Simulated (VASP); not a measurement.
Runs of VASP 6.6.1 on Cs. The structure is that of space group Fm-3m (No. 225), or close to it. The cells are those of the table. This isn't the form of Cs at room conditions, which is bcc.

| task | cell | k mesh | gap on the mesh (eV) | pressure (GPa) |
| --- | --- | --- | --- | --- |
| single point | a = 4.765 Å, angles 60.0°, 1 atom | 12 × 12 × 12 | none | 1.2 |
| relaxation of cell and atoms | relaxed to 4 GPa from a = 4.149 Å, angles 60.0°, 1 atom | 12 × 12 × 12 | none | 4.0 |
| single point | a = 5.357 Å, angles 60.0°, 1 atom | 12 × 12 × 12 | none | 0.0 |
| single point | a = 4.517 Å, angles 60.0°, 1 atom | 10 × 10 × 10 | none | (a) |
| single point | a = 4.149 Å, angles 60.0°, 1 atom | 12 × 12 × 12 | none | 4.0 |

Alike in all rows: level PBEsol; potentials or basis VASP PAW PBE potentials, release 64 (Cs_sv); no spin polarisation; cutoff (eV) 500; smearing gaussian 0.1 eV.

Question: Estimate the missing entries.

Answer: (a) 2.0.

Caveats: the PAW data sets were made with another functional, which shifts forces and pressure a little; spin-orbit coupling is left out, which moves the levels of the heavy elements; the cell is relaxed towards a set pressure, so the run minimises the enthalpy, not the energy (at least some runs); the cell stands under pressure (at least some runs).

A k mesh can miss the band edges, and the runs leave out spin-orbit coupling on Cs.

A gap of «none» marks levels without a gap at the run's occupations.

Wall-clock times: PBEsol single point (4 runs), 12 to 37 s each; PBEsol cell relaxation, 40 s. They ran on one MPI rank of Intel Xeon 8481C. Launch command: `mpirun -np 1 vasp_std > vasp.out`. Each time covers all that its run computed. The hosts were shared with other jobs, which can slow a run.
